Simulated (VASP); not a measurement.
Here is a VASP 6.6.1 calculation.

File INCAR:

```
SYSTEM = BaTiO3
PREC = Accurate
ENCUT = 600
EDIFF = 1E-6
ISMEAR = 0
SIGMA = 0.1
LREAL = .FALSE.
LASPH = .TRUE.
NELM = 120
ALGO = Normal
ISIF = 2
LWAVE = .FALSE.
LCHARG = .FALSE.
GGA = PS
NBANDS = 28
GGA_COMPAT = .FALSE.
```

Contents of KPOINTS:

```
Automatic mesh
0
G
  6 6 6
  0 0 0
```

Contents of POSCAR:

```
BaTiO3
1.0
    2.8482561200      1.6444414400      2.3355603300
   -2.8482561200      1.6444414400      2.3355603300
    0.0000000000     -3.2888828800      2.3355603300
Ba Ti O
1 1 3
Direct
    0.0001460400      0.0001460400      0.0001460400
    0.5001460400      0.5001460400      0.5001460400
    0.5001460400      1.0001460400      0.5001460400
    0.5001460400      0.5001460400      1.0001460400
    1.0001460400      0.5001460400      0.5001460400
```

Potentials or basis: VASP PAW PBE potentials, release 64 (Ba_sv, Ti_sv, O).

Launch:

```bash
$ cat potpaw_PBE.64/Ba_sv/POTCAR potpaw_PBE.64/Ti_sv/POTCAR potpaw_PBE.64/O/POTCAR > POTCAR
$ mpirun -np 1 vasp_std > vasp.out
```

(1) Predict the band gap on the k mesh.

(2) What does it give for the pressure?

Answers

(1) 1.65 eV (least direct gap 1.81 eV).

(2) -6.2 GPa.

Caveat: the cell stands under tension; the PAW data sets were made with another functional, which shifts forces and pressure a little; spin-orbit coupling is left out, which moves the levels of the heavy elements.

Timing: the PBEsol single point behind this (5 atoms in its input) took 86 s of wall time on one MPI rank of Intel Xeon (Emerald Rapids). The host was shared, so the time is rough.
